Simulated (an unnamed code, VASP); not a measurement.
## One calculation of TaN, two programs

Contents of POSCAR:

```
TaN
1.0
    2.9086188698      0.0000000000      0.0000000000
   -1.4543094349      2.5698254642      0.0000000000
    0.0000000000      0.0000000000      2.8830000000
Ta N
1 1
Direct
    0.3333333333      0.6666666667      0.5000000000
    0.0000000000      0.0000000000      0.0000000000
```

File INCAR.step1:

```
PREC = Accurate
ENCUT = 520
ISMEAR = 0
SIGMA = 0.15
LREAL = False
LASPH = True
NELM = 80
NBANDS = 15
GGA = PE
ALGO = Normal
EDIFF = 1E-4
LWAVE = True
LCHARG = False
```

INCAR.step2

```
PREC = Accurate
ENCUT = 520
EDIFF = 1E-7
ISMEAR = 0
SIGMA = 0.15
LREAL = False
LASPH = True
NELM = 80
ALGO = Normal
ISIF = 2
LWAVE = False
LCHARG = False
METAGGA = R2SCAN
LMIXTAU = True
NBANDS = 15
ISTART = 1
```

Contents of KPOINTS:

```
regular mesh
0
Gamma
  18 18 16
```

Input for the unnamed code:

```yaml
crystal:
  lattice:
    - [2.9086188698, 0.0, 0.0]
    - [-1.4543094349, 2.5698254642, 0.0]
    - [0.0, 0.0, 2.883]
  atoms:
    - { symbol: Ta, position: [0.3333333333, 0.6666666667, 0.5] }
    - { symbol: "N", position: [0.0, 0.0, 0.0] }
basis:
  ecutwfc: 500
kpoints:
  mp_grid: { grid: [18, 18, 16] }
hamiltonian:
  xc: r2scan
scf:
  occupations: { method: gaussian, width: 0.15 }
output:
  forces: true
  stress: true
  eigenvalues: true
```

Change from the starting cell: strain -0.0100 x Voigt [1, -1, 0, 0, 0, 0], atoms carried along.

Alike in both runs: task single point; functional r2SCAN; k mesh 18 × 18 × 16; occupations gaussian, width 0.15 eV; no spin polarisation.

```csv
,VASP,unnamed code
version,VASP 6.6.1,unnamed code
potentials or method,"VASP PAW PBE potentials, release 64 (Ta_pv, N)","scalar-relativistic, plane waves, PAW"
plane-wave cutoff (eV),520,500
valence electrons in the cell,16,18
```

```csv
,VASP,unnamed code,unnamed code less VASP
gap on the k mesh at the Fermi level (eV),none,none,-
pressure (GPa),1.5,-0.1,-1.62
"traceless stress, the component that is largest in VASP (GPa)",-5.05,-4.98,+0.076
rms of the force components (eV/Å),0.015,0.014,-0.0014
```

VASP's potentials were made for PBE, not for r2SCAN. Atom by atom the forces differ by 0.001 eV/Å (rms over components). A gap of «none» marks a metal or a gap that the smearing closes. The functional is the same, so the differences come from potentials, cutoffs and numerics. VASP's potentials hold 16 valence electrons a cell and the unnamed code's 18, so a difference there can come from the potentials and not from the codes.

Spin-orbit coupling is off throughout.

How long it took:

|  | unnamed code | VASP |
| --- | --- | --- |
| wall time | 16 s | not given |
| run on | 1 thread | 1 core |
| processor | AMD EPYC 9R45 (Zen 5) | AMD EPYC 7R43 (Zen 3) |
| launch command | `dft run input.yaml --threads 1 --pin off --max-ram 2560MiB --backend cpu --events-out ev --progress --plain --runs-dir out` | `mpirun -np 1 vasp_std > vasp.out` |

Each time is that of a single run on a host shared with other jobs, which can slow it. A run may also have computed things that aren't shown. The unnamed code was a development build. These times show the scale of the cost.
